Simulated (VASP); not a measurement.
# ClH in VASP: settings compared

The runs below take ClH through single point, relaxation of the atoms, with LDA, PBE, PBEsol, PBE+D3(BJ), RPBE, r2SCAN.

Program: VASP 6.6.1. These are calculated values, not measurements. Logs are shortened: lines on timing, memory, paths and dates and some standing lists are left out, and cuts for length are marked.

### Step 1. The cell of the first run

The cell holds a molecule in a box, 2 atoms: a = 11.730 Å, b = 12.230 Å, c = 12.730 Å, α = 90.00°, β = 90.00°, γ = 90.00°.

### Step 2. Single point, LDA

The input, INCAR:

```
SYSTEM = HCl
PREC = Accurate
ENCUT = 400
EDIFF = 1E-6
ISMEAR = 0
SIGMA = 0.005
LREAL = .False.
LASPH = .True.
NELM = 120
ALGO = Normal
ISIF = 2
LWAVE = .False.
LCHARG = .False.
NBANDS = 11
GGA_COMPAT = .False.
NELMDL = -8
```

The input, KPOINTS:

```
regular mesh
0
Gamma
  1 1 1
  0 0 0
```

The input, POSCAR:

```
HCl
1.0
   11.7297382172      0.0000000000      0.0000000000
    0.0000000000     12.2297382172      0.0000000000
    0.0000000000      0.0000000000     12.7297382172
Cl H
1 1
Direct
    0.5169033900      0.5579457300      0.4939286100
    0.4933396700      0.4557938500      0.5060748300
```

Potentials or basis: VASP PAW LDA potentials, release 64 (Cl, H).

Started as:

```sh
cat potpaw_LDA.64/Cl/POTCAR potpaw_LDA.64/H/POTCAR > POTCAR
mpirun -np 1 vasp_gam > vasp.out
```

OUTCAR:

```text
SYSTEM = HCl
   PREC = Accurate
   ENCUT = 400
   EDIFF = 1E-6
   ISMEAR = 0
   LREAL = .False.
   LASPH = .True.
   NELM = 120
   ISIF = 2
   NELMDL = -8

 ion  position               nearest neighbor table
   1  0.517  0.558  0.494-   2 1.29
   2  0.493  0.456  0.506-   1 1.29

  LATTYP: Found a simple orthorhombic cell.
 ALAT       =    11.7297382172
 B/A-ratio  =     1.0426266973
 C/A-ratio  =     1.0852533945

  Lattice vectors:

 A1 = (  11.7297382172,   0.0000000000,   0.0000000000)
 A2 = (   0.0000000000,  12.2297382172,   0.0000000000)
 A3 = (   0.0000000000,   0.0000000000,  12.7297382172)

Analysis of symmetry for initial positions (statically):
=====================================================================
 Subroutine PRICEL returns:
 Original cell was already a primitive cell.

 Routine SETGRP: Setting up the symmetry group for a
 simple orthorhombic supercell.

 Subroutine GETGRP returns: Found  1 space group operations
 (whereof  1 operations were pure point group operations)
 out of a pool of  8 trial point group operations.

The static configuration has the point symmetry C_1 .

Analysis of symmetry for dynamics (positions and initial velocities):
=====================================================================
 Subroutine PRICEL returns:
 Original cell was already a primitive cell.

 Routine SETGRP: Setting up the symmetry group for a
 simple orthorhombic supercell.

 Subroutine GETGRP returns: Found  1 space group operations
 (whereof  1 operations were pure point group operations)
 out of a pool of  8 trial point group operations.

The dynamic configuration has the point symmetry C_1 .

 Subroutine INISYM returns: Found  1 space group operations
 (whereof  1 operations are pure point group operations),
 and found     1 'primitive' translations

----------------------------------------------------------------------------------------

                                     Primitive cell

  volume of cell :    1826.1017

  direct lattice vectors                    reciprocal lattice vectors
    11.729738217  0.000000000  0.000000000     0.085253395  0.000000000  0.000000000
     0.000000000 12.229738217  0.000000000     0.000000000  0.081767899  0.000000000
     0.000000000  0.000000000 12.729738217     0.000000000  0.000000000  0.078556211

  length of vectors
    11.729738217 12.229738217 12.729738217     0.085253395  0.081767899  0.078556211

  position of ions in fractional coordinates (direct lattice)
     0.516903390  0.557945730  0.493928610
     0.493339670  0.455793850  0.506074830

  ion indices of the primitive-cell ions
   primitive index   ion index
                 1           1
                 2           2

----------------------------------------------------------------------------------------

 KPOINTS: regular mesh

Automatic generation of k-mesh.
 Grid dimensions read from file:
 generate k-points for:    1    1    1

 Generating k-lattice:

  Cartesian coordinates                     Fractional coordinates (reciprocal lattice)
     0.085253395  0.000000000  0.000000000     1.000000000  0.000000000  0.000000000
     0.000000000  0.081767899  0.000000000     0.000000000  1.000000000  0.000000000
     0.000000000  0.000000000  0.078556211     0.000000000  0.000000000  1.000000000

  Length of vectors
     0.085253395  0.081767899  0.078556211

  Shift w.r.t. Gamma in fractional coordinates (k-lattice)
     0.000000000  0.000000000  0.000000000

 Subroutine IBZKPT returns following result:
 ===========================================

 Found      1 irreducible k-points:

 Following reciprocal coordinates:
            Coordinates               Weight
  0.000000  0.000000  0.000000      1.000000
   k-points           NKPTS =      1   k-points in BZ     NKDIM =      1   number of bands    NBANDS=     11
   number of dos      NEDOS =    301   number of ions     NIONS =      2
   total plane-waves  NPLWV = 537600
   dimension x,y,z NGX =    80 NGY =   80 NGZ =   84
   dimension x,y,z NGXF=   160 NGYF=  160 NGZF=  168
   ions per type =               1   1
   NGX,Y,Z   is equivalent  to a cutoff of  11.34, 10.87, 10.97 a.u.
   NGXF,Y,Z  is equivalent  to a cutoff of  22.68, 21.75, 21.94 a.u.
 SYSTEM =  HCl
   PREC   = accura    normal or accurate (medium, high low for compatibility)
   ISTART =      0    job   : 0-new  1-cont  2-samecut
   ICHARG =      2    charge: 1-file 2-atom 10-const
   ISPIN  =      1    spin polarized calculation?
   LNONCOLLINEAR =      F non collinear calculations
   LSORBIT =      F    spin-orbit coupling
   LASPH  =      T    aspherical Exc in radial PAW
   ENCUT  =  400.0 eV  29.40 Ry    5.42 a.u.  19.13 19.94 20.76*2*pi/ulx,y,z
   NELM   =    120;   NELMIN=  2; NELMDL= -8     # of ELM steps
   EDIFF  = 0.1E-05   stopping-criterion for ELM
   LREAL  =      F    real-space projection
   EDIFFG = 0.1E-04   stopping-criterion for IOM
   NSW    =      0    number of steps for IOM
   IBRION =     -1    ionic relax: 0-MD 1-quasi-New 2-CG
   NFREE  =      0    steps in history (QN), initial steepest desc. (CG)
   ISIF   =      2    stress and relaxation
   ISYM   =      2    0-nonsym 1-usesym 2-fastsym
   POTIM  = 0.5000    time-step for ionic-motion
   TEBEG  =    0.0;   TEEND  =   0.0 temperature during run
   PSTRESS=    0.0 pullay stress
   NELECT =       8.0000    total number of electrons
   NUPDOWN=      -1.0000    fix difference up-down
   EMIN   =  10.00;   EMAX   =-10.00  energy-range for DOS
   EFERMI =   0.00;   METHOD = LEGACY
   ISMEAR =     0;   SIGMA  =   0.01  broadening in eV -4-tet -1-fermi 0-gaus
   EFERMI_NEDOS =   21; number of points for ismear=-14 and -15
   IALGO  =     38    algorithm
   IMIX   =      4    mixing-type and parameters
     AMIX     =   0.40;   BMIX     =  1.00
     AMIX_MAG =   1.60;   BMIX_MAG =  1.00
  volume/ion in A,a.u.               =     913.05      6161.57
  Fermi-wavevector in a.u.,A,eV,Ry     =   0.267874  0.506208  0.976303  0.071756
  Thomas-Fermi vector in A             =   1.103618
   LORBIT       =      0    0 simple, 1 ext, 2 COOP (PROOUT), +10 PAW based schemes
   GGA     = CA    functional components
   LHFCALC =     F    Hartree Fock is set to
   AEXX    =    0.0000 exact exchange contribution
   IVDW    =     0    specifies the selected vdW correction
   LEPSILON=     F    determine dielectric tensor
   LRPA    =     F    only Hartree local field effects (RPA)
 non-spin polarized calculation
 Gauss-broadening in eV      SIGMA  =   0.01
  energy-cutoff  :      400.00
  volume of cell :     1826.10
 maximum number of plane-waves:     16579
 NGX is ok and might be reduce to    80

 number of electron       8.0000001 magnetization

 Free energy of the ion-electron system (eV)
  ---------------------------------------------------
  ext. energy  EPLUGINS =         0.00000000
  ---------------------------------------------------
  free energy    TOTEN  =        -6.29250794 eV

  energy without entropy =       -6.29250794  energy(sigma->0) =       -6.29250794

 E-fermi :  -7.9378     XC(G=0):  -0.3846

 val. band max:       -8.0212053769   @ k =   0.0000   0.0000   0.0000
 cond. band min:      -1.1320778437   @ k =   0.0000   0.0000   0.0000
 fundamental gap:      6.8891275332
 Fermi energy:        -7.9378236425

 k-point     1 :       0.0000    0.0000    0.0000
  band No.  band energies     occupation
      1     -21.0647      2.00000
      2     -11.6603      2.00000
      3      -8.0212      2.00000
      4      -8.0212      2.00000
      5      -1.1321      0.00000
      6       0.0703      0.00000
      7       0.7575      0.00000
      8       0.7692      0.00000
      9       0.8165      0.00000
     10       0.8949      0.00000
     11       0.9510      0.00000

------------------------ aborting loop because EDIFF is reached ----------------------------------------

  FORCE on cell =-STRESS in cart. coord.  units (eV):
  Direction    XX          YY          ZZ          XY          YZ          ZX
  --------------------------------------------------------------------------------------
  -------------------------------------------------------------------------------------
  Total       -0.0672793     -0.0515457     -0.0682535      0.0048457     -0.0027135     -0.0006382
  in kB       -0.0590292     -0.0452250     -0.0598840      0.0042515     -0.0023807     -0.0005600
  external PRESSURE =      -0.0547127 kB  Pullay stress =       0.0000000 kB

 VOLUME and BASIS-vectors are now :
 -----------------------------------------------------------------------------
  energy-cutoff  :      400.00
  volume of cell :     1826.10
      direct lattice vectors                 reciprocal lattice vectors
    11.729738217  0.000000000  0.000000000     0.085253395  0.000000000  0.000000000
     0.000000000 12.229738217  0.000000000     0.000000000  0.081767899  0.000000000
     0.000000000  0.000000000 12.729738217     0.000000000  0.000000000  0.078556211

 POSITION                                       TOTAL-FORCE (eV/Angst)
 -----------------------------------------------------------------------------------
      6.06314      6.82353      6.28758         0.005452      0.022491     -0.002993
      5.78675      5.57424      6.44220        -0.005452     -0.022491      0.002993
 -----------------------------------------------------------------------------------
    total drift:                                0.000211      0.000043      0.000062

  FREE ENERGIE OF THE ION-ELECTRON SYSTEM (eV)
  ---------------------------------------------------
  free  energy   TOTEN  =        -6.2925079422 eV

  energy  without entropy=       -6.2925079422  energy(sigma->0) =       -6.29250794
```

Wall time 52 s (1 thread of Intel Xeon 8481C, shared host); peak memory 0.59 GiB.

What came out:

* Free energy: -6.2925 eV
* Largest force: 0.023 eV/Å
* Gap between the frontier levels: 6.89 eV

Forces in eV/Å, atoms in the order of the input:
```
Cl   0.005  0.022 -0.003
H   -0.005 -0.022  0.003
```

Levels at points of the mesh, in eV from the valence-band top:
```
           k point  band 2  band 3  band 4  band 5  band 6  band 7
(0.00, 0.00, 0.00)   -3.64    0.00    0.00    6.89    8.09    8.78
```

### Step 3. Single point, PBE

The input, INCAR:

```
PREC = Accurate
ENCUT = 400
EDIFF = 1E-6
ISMEAR = 0
SIGMA = 0.005
LREAL = False
LASPH = True
NELM = 120
ALGO = Normal
ISIF = 2
LWAVE = False
LCHARG = False
GGA = PE
NBANDS = 11
GGA_COMPAT = False
NELMDL = -8
```

The input, KPOINTS:

```
Automatic mesh
0
Gamma
  1 1 1
```

POSCAR is that of step 2.

Potentials or basis: VASP PAW PBE potentials, release 64 (Cl, H).

Started as:

```sh
cat potpaw_PBE.64/Cl/POTCAR potpaw_PBE.64/H/POTCAR > POTCAR
mpirun -np 1 vasp_gam > vasp.out
```

Wall time 1.8 min (1 thread of Intel Xeon 8481C, shared host); peak memory 0.87 GiB.

It converged, with:

| Item | Value |
| --- | --- |
| Free energy | -6.1002 eV |
| Largest force | 0.086 eV/Å |
| Gap between the frontier levels | 6.84 eV |

Forces in eV/Å, atoms in the order of the input:
```
Cl  -0.018 -0.084  0.010
H    0.018  0.084 -0.010
```

Levels at points of the mesh, in eV from the valence-band top:
```csv
k point,band 1,band 2,band 3,band 4,band 5,band 6,band 7,band 8,band 9
"(0.00, 0.00, 0.00)",-13.15,-3.71,0.00,0.00,6.84,7.99,8.64,8.66,8.71
```

### Step 4. Single point, PBEsol

The input, INCAR:

```
PREC = Accurate
ENCUT = 400
EDIFF = 1E-6
ISMEAR = 0
SIGMA = 0.005
LREAL = F
LASPH = T
NELM = 120
ALGO = Normal
ISIF = 2
LWAVE = F
LCHARG = F
GGA = PS
NBANDS = 11
GGA_COMPAT = F
NELMDL = -8
```

KPOINTS is that of step 3.

POSCAR is that of step 3.

Started as:

```sh
cat potpaw_PBE.64/Cl/POTCAR potpaw_PBE.64/H/POTCAR > POTCAR
mpirun -np 1 vasp_gam > vasp.out
```

It took 71 s on 1 thread of Intel Xeon 8481C, shared host; peak memory 0.87 GiB.

Results (log left out):

| Property | Result |
| --- | --- |
| Free energy | -6.1131 eV |
| Largest force | 0.014 eV/Å |
| Gap between the frontier levels | 6.89 eV |

Forces in eV/Å, atoms in the order of the input:
```
Cl  -0.002 -0.013  0.001
H    0.002  0.013 -0.001
```

Levels at points of the mesh, in eV from the valence-band top:
```tsv
k point	band 1	band 2	band 3	band 4	band 5	band 6	band 7	band 8	band 9
(0.00, 0.00, 0.00)	-13.12	-3.68	0.00	0.00	6.89	7.98	8.63	8.66	8.71
```

Caveat: the PAW data sets were made with another functional, which shifts forces and pressure a little.

### Step 5. Relaxation of the atoms, PBE+D3(BJ)

The input, INCAR:

```
SYSTEM = HCl
ALGO = Normal
EDIFF = 1E-7
EDIFFG = -0.03
ENCUT = 450
GGA = PE
GGA_COMPAT = .FALSE.
IBRION = 2
ISIF = 2
ISMEAR = 0
IVDW = 12
LASPH = .TRUE.
LCHARG = .FALSE.
LREAL = .FALSE.
LWAVE = .FALSE.
NELM = 120
NELMDL = -8
NELMIN = 4
NSW = 100
PREC = Accurate
SIGMA = 0.005
```

The input, KPOINTS:

```
k-points
0
G
  1 1 1
  0 0 0
```

The input, POSCAR:

```
HCl
1.0
   11.7297382172      0.0000000000      0.0000000000
    0.0000000000     12.2297382172      0.0000000000
    0.0000000000      0.0000000000     12.7297382172
Cl H
1 1
Direct
    0.5163022600      0.5553465500      0.4942381900
    0.4939408000      0.4583930300      0.5057652500
```

Potentials or basis: VASP PAW PBE potentials, release 64 (Cl, H).

Started as:

```sh
cat potpaw_PBE.64/Cl/POTCAR potpaw_PBE.64/H/POTCAR > POTCAR
mpirun -np 1 vasp_gam > vasp.out
```

OUTCAR:

```text
SYSTEM = HCl
   EDIFF = 1E-7
   EDIFFG = -0.03
   ENCUT = 450
   GGA = PE
   IBRION = 2
   ISIF = 2
   ISMEAR = 0
   IVDW = 12
   LASPH = .TRUE.
   LREAL = .FALSE.
   NELM = 120
   NELMDL = -8
   NELMIN = 4
   NSW = 100
   PREC = Accurate
 IVDW          = 12

 ion  position               nearest neighbor table
   1  0.516  0.555  0.494-   2 1.22
   2  0.494  0.458  0.506-   1 1.22

  LATTYP: Found a simple orthorhombic cell.
 ALAT       =    11.7297382172
 B/A-ratio  =     1.0426266973
 C/A-ratio  =     1.0852533945

  Lattice vectors:

[... 147 lines left out ...]

 number of electron       8.0000001 magnetization

 Free energy of the ion-electron system (eV)
  ---------------------------------------------------
  ext. energy  EPLUGINS =         0.00000000
  ---------------------------------------------------
  free energy    TOTEN  =        -6.03881768 eV

  energy without entropy =       -6.03881768  energy(sigma->0) =       -6.03881768

------------------------ aborting loop because EDIFF is reached ----------------------------------------

 Edisp (eV)   -0.00887

 E8    (eV) :    -0.0026
[... 111 lines left out ...]
--------------------------------------- Ionic step        4  -------------------------------------------

 number of electron       7.9999998 magnetization

 Free energy of the ion-electron system (eV)
  ---------------------------------------------------
  ext. energy  EPLUGINS =         0.00000000
  ---------------------------------------------------
  free energy    TOTEN  =        -6.10335269 eV

  energy without entropy =       -6.10335269  energy(sigma->0) =       -6.10335269

 E-fermi :  -7.8850     XC(G=0):  -0.3904

 val. band max:       -7.9205071704   @ k =   0.0000   0.0000   0.0000
 cond. band min:      -1.0602995642   @ k =   0.0000   0.0000   0.0000
 fundamental gap:      6.8602076062
 Fermi energy:        -7.8849901628

 k-point     1 :       0.0000    0.0000    0.0000
  band No.  band energies     occupation
      1     -21.0855      2.00000
      2     -11.6383      2.00000
      3      -7.9205      2.00000
      4      -7.9205      2.00000
      5      -1.0603      0.00000
      6       0.0801      0.00000
      7       0.7267      0.00000
      8       0.7516      0.00000
[... 31 lines left out ...]
  FREE ENERGIE OF THE ION-ELECTRON SYSTEM (eV)
  ---------------------------------------------------
  free  energy   TOTEN  =        -6.1122223279 eV

  energy  without entropy=       -6.1122223279  energy(sigma->0) =       -6.11222233

 reached required accuracy - stopping structural energy minimisation
```

It took 5.7 min on 1 thread of Intel Xeon 8481C, shared host; peak memory 1.3 GiB.

Results:

* Free energy: -6.1122 eV
* Energy gained by relaxing: 32.3 meV/atom
* Ionic steps: 4
* Gap between the frontier levels: 6.86 eV
* Dispersion energy per atom: -0.004 eV

Forces on the atoms (eV/Å):
```
Cl   0.000 -0.002  0.000
H    0.000  0.002  0.000
```

Step by step:
```tsv
step	energy change (eV)	largest force (eV/Å)	pressure (GPa)
1	0.0000	2.2030	0.07
2	0.1988	3.0582	-0.13
3	-0.0645	0.0400	-0.01
4	-0.0645	0.0021	0.00
```

Final structure:
```cif
data_structure
_symmetry_space_group_name_H-M 'P 1'
_symmetry_Int_Tables_number 1
_cell_length_a 11.7297
_cell_length_b 12.2297
_cell_length_c 12.7297
_cell_angle_alpha 90.000
_cell_angle_beta 90.000
_cell_angle_gamma 90.000
_cell_volume 1826.10
loop_
_atom_site_label
_atom_site_type_symbol
_atom_site_fract_x
_atom_site_fract_y
_atom_site_fract_z
_atom_site_occupancy
Cl1 Cl 0.51687 0.55780 0.49395 1
H1 H 0.49337 0.45594 0.50606 1
```

(Continued in part 2 of 2.)
